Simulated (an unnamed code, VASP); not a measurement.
## SnMo2: VASP beside the unnamed code

```xyz
3
Lattice="-1.6539 1.6539 4.7470 1.6539 -1.6539 4.7470 1.6539 1.6539 -4.7470" Properties=species:S:1:pos:R:3 pbc="T T T"
Sn    0.0000    0.0000    0.0000
Mo    0.0000    0.0000    6.4378
Mo    0.0000    0.0000    3.0562
```

Alike in both runs: functional PBE; k mesh 20 × 20 × 20; occupations gaussian, width 0.1 eV; no spin polarisation.

The unnamed code relaxed the structure, and its values are those at the end. VASP's run is a single point on that final structure, the one shown.

```csv
,VASP,unnamed code
version,VASP 6.6.1,unnamed code
potentials or method,"VASP PAW PBE potentials, release 64 (Sn_d, Mo_sv)","scalar-relativistic, plane waves, PAW"
plane-wave cutoff (eV),520,420
valence electrons in the cell,42,42
```

The unnamed code gave:

| Item | Value |
| --- | --- |
| gap on the k mesh at the Fermi level (eV) | none |
| pressure (GPa) | 0.0 |
| rms of the force components (eV/Å) | 0.000 |

**Question.** Which values does VASP return?

**Answer.** gap on the k mesh at the Fermi level (eV): none; pressure (GPa): 0.3; rms of the force components (eV/Å): 0.005.

A gap of «none» marks a metal or a gap that the smearing closes. The functional is the same, so the differences come from potentials, cutoffs and numerics.

How long it took:

|  | VASP | unnamed code |
| --- | --- | --- |
| wall time | not given | 206 s |
| run on | 1 core | 1 thread |
| processor | Intel Xeon 8259CL | Arm Neoverse V2 |
| launch command | `mpirun -np 1 vasp_std > vasp.out` | `dft run input.yaml --threads 1 --pin off --max-ram 2560MiB --backend cpu --events-out ev --progress --plain --runs-dir out` |

Each time is that of a single run on a host shared with other jobs, which can slow it. The unnamed code's time covers its whole relaxation, of 5 steps. The unnamed code was a development build.
